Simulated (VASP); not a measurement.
Write the native input for VASP 6.6.1 that does the following.

```yaml
Task: single point
Functional: PBE
Dispersion: D3(BJ)
Potentials_or_basis: VASP PAW PBE potentials, release 64 (Mo_sv, Te)
Cutoff: 400 eV
k_mesh: 15 × 15 × 1
Occupations: gaussian, width 0.1 eV
Spin: no spin polarisation
Dipole_correction: yes
Further_INCAR_settings: ALGO = Normal; EDIFF = 1e-06; NBANDS = 20; NELMDL = -8
```

The structure of Te2Mo lies in POSCAR:

```
Te2Mo
1.0
    3.2380000000      0.0000000000      0.0000000000
   -1.6190000000      2.8041902575      0.0000000000
    0.0000000000      0.0000000000     32.0000000000
Mo Te
1 2
Direct
    0.0000000000      0.0000000000      0.5000000000
    0.3333333333      0.6666666667      0.5586718750
    0.6666666667      0.3333333333      0.4413281250
```

The input as run:

INCAR

```
PREC = Accurate
ENCUT = 400
EDIFF = 1E-6
ISMEAR = 0
SIGMA = 0.1
LREAL = False
LASPH = True
NELM = 120
ALGO = Normal
ISIF = 2
LWAVE = False
LCHARG = False
LDIPOL = True
IDIPOL = 3
DIPOL = 0.5 0.5 0.500
GGA = PE
IVDW = 12
NBANDS = 20
GGA_COMPAT = False
NELMDL = -8
```

KPOINTS

```
regular mesh
0
Gamma
  15 15 1
```

Potentials or basis: VASP PAW PBE potentials, release 64 (Mo_sv, Te).

Command:

```console
$ cat potpaw_PBE.64/Mo_sv/POTCAR potpaw_PBE.64/Te/POTCAR > POTCAR
$ mpirun -np 1 vasp_std > vasp.out
```

It gave:

```
Largest force              : 1.320 eV/Å
Band gap on the k mesh     : zero (filled and empty bands touch)
Dispersion energy per atom : -0.464 eV
```

Caveat: spin-orbit coupling is left out, which moves the levels of the heavy elements.

Wall time 4.1 min on 1 thread of Intel(R) Xeon(R) Processor (Emerald Rapids), with other jobs on the host, peak memory 0.39 GiB.
